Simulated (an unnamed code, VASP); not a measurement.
## LaNb2F3: VASP beside the unnamed code

```xyz
6
Lattice="3.0445 0.0000 0.0000 0.0000 3.0445 0.0000 0.0000 0.0000 12.5717" Properties=species:S:1:pos:R:3 pbc="T T T"
La    1.5223    1.5223    6.2859
Nb    1.5223    1.5223   11.1213
Nb    1.5223    1.5223    1.4504
F     0.0000    0.0000    0.0000
F     0.0000    0.0000    7.5635
F     0.0000    0.0000    5.0082
```

Change from the starting cell: species swapped into the MgSc3Ru2 type (P4/mmm, No. 123).

Alike in both runs: functional PBE; k mesh 6 × 6 × 2; occupations gaussian, width 0.1 eV; collinear spin.

The unnamed code relaxed the structure, and its values are those at the end. VASP's run is a single point on that final structure, the one shown.

```csv
,VASP,unnamed code
version,VASP 6.6.1,unnamed code
potentials or method,"VASP PAW PBE potentials, release 64 (La, Nb_sv, F)","scalar-relativistic, plane waves, PAW"
plane-wave cutoff (eV),520,420
valence electrons in the cell,58,58
```

```csv
,VASP,unnamed code,unnamed code less VASP
gap on the k mesh at the Fermi level (eV),none,none,-
pressure (GPa),-0.1,0.1,+0.23
rms of the force components (eV/Å),0.009,0.006,-0.0030
```

A gap of «none» marks a metal or a gap that the smearing closes. The unnamed code's warnings: no starting moments.

Spin-orbit coupling is off throughout.

Cost of the runs:

|  | VASP | unnamed code |
| --- | --- | --- |
| wall time | not given | 278 s |
| run on | 1 core | 1 thread |
| processor | Intel Xeon 8259CL | Intel Xeon 6975P-C (Granite Rapids) |
| launch command | `mpirun -np 1 vasp_std > vasp.out` | `dft run input.yaml --threads 1 --pin off --max-ram 2560MiB --backend cpu --events-out ev --progress --plain --runs-dir out` |

Each run was timed once on a host shared with other jobs, which can slow it. The unnamed code's time covers its whole relaxation, of 19 steps. The unnamed code was a development build.
